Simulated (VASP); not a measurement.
# MgSe (F-43m) in VASP: further runs

Runs on MgSe. Level: PBE. Tasks: single point.

All numbers are computed with VASP 6.6.1; they aren't measurements. Logs are shortened: lines on timing, memory, paths and dates and some standing lists are left out, and cuts for length are marked.

**1. The cell of the first run**

It takes space group F-43m (No. 216, cubic). Conventional cell: a = 5.817 Å, b = 5.817 Å, c = 5.817 Å, α = 90.00°, β = 90.00°, γ = 90.00°. Within 3.3 Å of Mg (site symmetry -43m) lie 4 Se at 2.52 Å. Se (site symmetry -43m) has 4 Mg at 2.52 Å within 3.3 Å.

**2. Single point, PBE**

Contents of INCAR:

```
SYSTEM = MgSe
ALGO     = Normal         ! electronic algorithm
EDIFF    = 1E-6           ! SCF threshold, eV
ENCUT    = 600            ! plane-wave cutoff, eV
GGA      = PE             ! functional
GGA_COMPAT= .FALSE.      
ISIF     = 2              ! what is computed and relaxed
ISMEAR   = 0              ! smearing method
LASPH    = .TRUE.         ! aspherical terms in the spheres
LCHARG   = .FALSE.        ! write CHGCAR
LREAL    = .FALSE.        ! projectors in reciprocal space
LWAVE    = .FALSE.        ! write WAVECAR
NBANDS   = 11             ! bands
NELM     = 120            ! most SCF steps
PREC     = Accurate       ! precision mode
SIGMA    = 0.01           ! smearing width, eV
```

Contents of KPOINTS:

```
k-points
0
G
  5 5 5
  0 0 0
```

Contents of POSCAR:

```
MgSe
1.0
    0.0000000000      2.9083206266      2.9083206266
    2.9083206266      0.0000000000      2.9083206266
    2.9083206266      2.9083206266      0.0000000000
Mg Se
1 1
Direct
    0.0000000000      0.0000000000      0.0000000000
    0.2500000000      0.2500000000      0.2500000000
```

Potentials or basis: VASP PAW PBE potentials, release 64 (Mg, Se).

Started as:

```bash
$ cat potpaw_PBE.64/Mg/POTCAR potpaw_PBE.64/Se/POTCAR > POTCAR
$ mpirun -np 1 vasp_std > vasp.out
```

OUTCAR:

```text
SYSTEM = MgSe
   EDIFF = 1E-6
   ENCUT = 600
   GGA = PE
   ISIF = 2
   ISMEAR = 0
   LASPH = .TRUE.
   LREAL = .FALSE.
   NELM = 120
   PREC = Accurate

 ion  position               nearest neighbor table
   1  0.000  0.000  0.000-   2 2.52   2 2.52   2 2.52   2 2.52
   2  0.250  0.250  0.250-   1 2.52   1 2.52   1 2.52   1 2.52

  LATTYP: Found a face centered cubic cell.
 ALAT       =     5.8166412532

  Lattice vectors:

 A1 = (   0.0000000000,   2.9083206266,   2.9083206266)
 A2 = (   2.9083206266,   0.0000000000,   2.9083206266)
 A3 = (   2.9083206266,   2.9083206266,   0.0000000000)

Analysis of symmetry for initial positions (statically):
=====================================================================
 Subroutine PRICEL returns:
 Original cell was already a primitive cell.

 Routine SETGRP: Setting up the symmetry group for a
 face centered cubic supercell.

 Subroutine GETGRP returns: Found 24 space group operations
 (whereof 24 operations were pure point group operations)
 out of a pool of 48 trial point group operations.

The static configuration has the point symmetry T_d .

Analysis of symmetry for dynamics (positions and initial velocities):
=====================================================================
 Subroutine PRICEL returns:
 Original cell was already a primitive cell.

 Routine SETGRP: Setting up the symmetry group for a
 face centered cubic supercell.

 Subroutine GETGRP returns: Found 24 space group operations
 (whereof 24 operations were pure point group operations)
 out of a pool of 48 trial point group operations.

The dynamic configuration has the point symmetry T_d .

 Subroutine INISYM returns: Found 24 space group operations
 (whereof 24 operations are pure point group operations),
 and found     1 'primitive' translations

----------------------------------------------------------------------------------------

                                     Primitive cell

  volume of cell :      49.1991

  direct lattice vectors                    reciprocal lattice vectors
     0.000000000  2.908320627  2.908320627    -0.171920522  0.171920522  0.171920522
     2.908320627  0.000000000  2.908320627     0.171920522 -0.171920522  0.171920522
     2.908320627  2.908320627  0.000000000     0.171920522  0.171920522 -0.171920522

  length of vectors
     4.112986474  4.112986474  4.112986474     0.297775079  0.297775079  0.297775079

  position of ions in fractional coordinates (direct lattice)
     0.000000000  0.000000000  0.000000000
     0.250000000  0.250000000  0.250000000

  ion indices of the primitive-cell ions
   primitive index   ion index
                 1           1
                 2           2

----------------------------------------------------------------------------------------

 KPOINTS: k-points

Automatic generation of k-mesh.
 Grid dimensions read from file:
 generate k-points for:    5    5    5

 Generating k-lattice:

  Cartesian coordinates                     Fractional coordinates (reciprocal lattice)
    -0.034384104  0.034384104  0.034384104     0.200000000  0.000000000  0.000000000
     0.034384104 -0.034384104  0.034384104     0.000000000  0.200000000  0.000000000
     0.034384104  0.034384104 -0.034384104     0.000000000  0.000000000  0.200000000

  Length of vectors
     0.059555016  0.059555016  0.059555016

  Shift w.r.t. Gamma in fractional coordinates (k-lattice)
     0.000000000  0.000000000  0.000000000

 Subroutine IBZKPT returns following result:
 ===========================================

 Found     10 irreducible k-points:

 Following reciprocal coordinates:
            Coordinates               Weight
  0.000000  0.000000  0.000000      1.000000
  0.200000  0.000000  0.000000      8.000000
  0.400000  0.000000  0.000000      8.000000
  0.200000  0.200000  0.000000      6.000000
  0.400000  0.200000  0.000000     24.000000
 -0.400000  0.200000  0.000000     24.000000
 -0.200000  0.200000  0.000000     12.000000
  0.400000  0.400000  0.000000      6.000000
 -0.400000  0.400000  0.000000     12.000000
 -0.400000  0.400000  0.200000     24.000000
   k-points           NKPTS =     10   k-points in BZ     NKDIM =     10   number of bands    NBANDS=     11
   number of dos      NEDOS =    301   number of ions     NIONS =      2
   total plane-waves  NPLWV =  46656
   dimension x,y,z NGX =    36 NGY =   36 NGZ =   36
   dimension x,y,z NGXF=    72 NGYF=   72 NGZF=   72
   ions per type =               1   1
   NGX,Y,Z   is equivalent  to a cutoff of  14.55, 14.55, 14.55 a.u.
   NGXF,Y,Z  is equivalent  to a cutoff of  29.10, 29.10, 29.10 a.u.
 SYSTEM =  MgSe
   PREC   = accura    normal or accurate (medium, high low for compatibility)
   ISTART =      0    job   : 0-new  1-cont  2-samecut
   ICHARG =      2    charge: 1-file 2-atom 10-const
   ISPIN  =      1    spin polarized calculation?
   LNONCOLLINEAR =      F non collinear calculations
   LSORBIT =      F    spin-orbit coupling
   LASPH  =      T    aspherical Exc in radial PAW
   ENCUT  =  600.0 eV  44.10 Ry    6.64 a.u.   8.21  8.21  8.21*2*pi/ulx,y,z
   NELM   =    120;   NELMIN=  2; NELMDL= -5     # of ELM steps
   EDIFF  = 0.1E-05   stopping-criterion for ELM
   LREAL  =      F    real-space projection
   EDIFFG = 0.1E-04   stopping-criterion for IOM
   NSW    =      0    number of steps for IOM
   IBRION =     -1    ionic relax: 0-MD 1-quasi-New 2-CG
   NFREE  =      0    steps in history (QN), initial steepest desc. (CG)
   ISIF   =      2    stress and relaxation
   ISYM   =      2    0-nonsym 1-usesym 2-fastsym
   POTIM  = 0.5000    time-step for ionic-motion
   TEBEG  =    0.0;   TEEND  =   0.0 temperature during run
   PSTRESS=    0.0 pullay stress
   NELECT =       8.0000    total number of electrons
   NUPDOWN=      -1.0000    fix difference up-down
   EMIN   =  10.00;   EMAX   =-10.00  energy-range for DOS
   EFERMI =   0.00;   METHOD = LEGACY
   ISMEAR =     0;   SIGMA  =   0.01  broadening in eV -4-tet -1-fermi 0-gaus
   EFERMI_NEDOS =   21; number of points for ismear=-14 and -15
   IALGO  =     38    algorithm
   IMIX   =      4    mixing-type and parameters
     AMIX     =   0.40;   BMIX     =  1.00
     AMIX_MAG =   1.60;   BMIX_MAG =  1.00
  volume/ion in A,a.u.               =      24.60       166.01
  Fermi-wavevector in a.u.,A,eV,Ry     =   0.893551  1.688566 10.863339  0.798433
  Thomas-Fermi vector in A             =   2.015642
   LORBIT       =      0    0 simple, 1 ext, 2 COOP (PROOUT), +10 PAW based schemes
   GGA     = PE    functional components
   LHFCALC =     F    Hartree Fock is set to
   AEXX    =    0.0000 exact exchange contribution
   IVDW    =     0    specifies the selected vdW correction
   LEPSILON=     F    determine dielectric tensor
   LRPA    =     F    only Hartree local field effects (RPA)
 non-spin polarized calculation
 Gauss-broadening in eV      SIGMA  =   0.01
  energy-cutoff  :      600.00
  volume of cell :       49.20
 maximum number of plane-waves:      1654
 NGX is ok and might be reduce to    36
   NGX = 17   NGY = 17   NGZ = 17

 number of electron       8.0000000 magnetization

 Free energy of the ion-electron system (eV)
  ---------------------------------------------------
  ext. energy  EPLUGINS =         0.00000000
  ---------------------------------------------------
  free energy    TOTEN  =        -7.44999372 eV

  energy without entropy =       -7.44999372  energy(sigma->0) =       -7.44999372

 E-fermi :   1.2050     XC(G=0):  -8.4347

 val. band max:        1.0769947519   @ k =   0.0000   0.0000   0.0000
 cond. band min:       4.0122512215   @ k =   0.0000   0.0000   0.0000
 fundamental gap:      2.9352564696
 Fermi energy:         1.2049877698

 k-point     1 :       0.0000    0.0000    0.0000
  band No.  band energies     occupation
      1     -10.7461      2.00000
      2       1.0770      2.00000
      3       1.0770      2.00000
      4       1.0770      2.00000
      5       4.0123      0.00000
      6       8.3572      0.00000
      7       8.3572      0.00000
      8       8.3572      0.00000
      9      11.5252      0.00000
     10      11.5252      0.00000
     11      13.1968      0.00000

 k-point     2 :       0.2000    0.0000    0.0000
  band No.  band energies     occupation
      1     -10.5431      2.00000
      2      -0.5203      2.00000
      3       0.9287      2.00000
      4       0.9287      2.00000
      5       5.3325      0.00000
      6       8.2824      0.00000
      7       8.6539      0.00000
      8       8.6539      0.00000
      9      10.7862      0.00000
     10      10.7862      0.00000
     11      12.4798      0.00000

 k-point     3 :       0.4000    0.0000    0.0000
  band No.  band energies     occupation
      1     -10.1671      2.00000
      2      -2.1318      2.00000
      3       0.7183      2.00000
      4       0.7183      2.00000
      5       5.5598      0.00000
      6       8.2074      0.00000
      7       8.2074      0.00000
      8       9.3922      0.00000
      9      12.4964      0.00000
     10      12.6720      0.00000
     11      12.6720      0.00000

 k-point     4 :       0.2000    0.2000    0.0000
  band No.  band energies     occupation
      1     -10.4758      2.00000
      2      -0.4658      2.00000
      3       0.5929      2.00000
      4       0.5929      2.00000
      5       5.8080      0.00000
      6       7.1953      0.00000
      7       9.0300      0.00000
      8       9.5056      0.00000
      9       9.5056      0.00000
     10      12.1957      0.00000
     11      15.0493      0.00000
[... 43 lines left out ...]
 k-point     8 :       0.4000    0.4000    0.0000
  band No.  band energies     occupation
      1      -9.9769      2.00000
      2      -1.8621      2.00000
      3      -0.0291      2.00000
      4      -0.0291      2.00000
      5       4.7362      0.00000
      6       6.2019      0.00000
      7      11.3543      0.00000
      8      11.9699      0.00000
      9      11.9699      0.00000
     10      14.1646      0.00000
     11      15.9622      0.00000

 k-point     9 :      -0.4000    0.4000    0.0000
  band No.  band energies     occupation
      1      -9.8854      2.00000
      2      -1.8325      2.00000
      3      -0.8226      2.00000
      4       0.0397      2.00000
      5       5.1277      0.00000
      6       7.1472      0.00000
      7      11.0430      0.00000
      8      11.2610      0.00000
      9      11.5388      0.00000
     10      13.2282      0.00000
     11      16.3053      0.00000

 k-point    10 :      -0.4000    0.4000    0.2000
  band No.  band energies     occupation
      1      -9.9353      2.00000
      2      -1.6933      2.00000
      3      -0.7870      2.00000
      4      -0.0873      2.00000
      5       6.2576      0.00000
      6       7.9549      0.00000
      7       8.2681      0.00000
      8      10.6263      0.00000
      9      12.1056      0.00000
     10      13.1647      0.00000
     11      16.1380      0.00000

------------------------ aborting loop because EDIFF is reached ----------------------------------------

  FORCE on cell =-STRESS in cart. coord.  units (eV):
  Direction    XX          YY          ZZ          XY          YZ          ZX
  --------------------------------------------------------------------------------------
  -------------------------------------------------------------------------------------
  Total        1.5085862      1.5085862      1.5085862     -0.0000000      0.0000000      0.0000000
  in kB       49.1274109     49.1274109     49.1274109     -0.0000000      0.0000000      0.0000000
  external PRESSURE =      49.1274109 kB  Pullay stress =       0.0000000 kB

 VOLUME and BASIS-vectors are now :
 -----------------------------------------------------------------------------
  energy-cutoff  :      600.00
  volume of cell :       49.20
      direct lattice vectors                 reciprocal lattice vectors
     0.000000000  2.908320627  2.908320627    -0.171920522  0.171920522  0.171920522
     2.908320627  0.000000000  2.908320627     0.171920522 -0.171920522  0.171920522
     2.908320627  2.908320627  0.000000000     0.171920522  0.171920522 -0.171920522

 POSITION                                       TOTAL-FORCE (eV/Angst)
 -----------------------------------------------------------------------------------
      0.00000      0.00000      0.00000        -0.000000      0.000000     -0.000000
      1.45416      1.45416      1.45416         0.000000     -0.000000      0.000000
 -----------------------------------------------------------------------------------
    total drift:                                0.000000      0.000000      0.000000

  FREE ENERGIE OF THE ION-ELECTRON SYSTEM (eV)
  ---------------------------------------------------
  free  energy   TOTEN  =        -7.4499937201 eV

  energy  without entropy=       -7.4499937201  energy(sigma->0) =       -7.44999372
```

Run time: 9.8 s. Hardware: 1 thread of Intel Xeon Platinum 8488C (Sapphire Rapids), shared host; peak memory 0.2 GiB.

Results:

```
Free energy            : -7.4500 eV
Pressure               : 4.9 GPa
Band gap on the k mesh : 2.94 eV, direct
```

PBE gaps usually lie below the measured ones, often by a third to a half.

(Continued in part 2 of 2.)
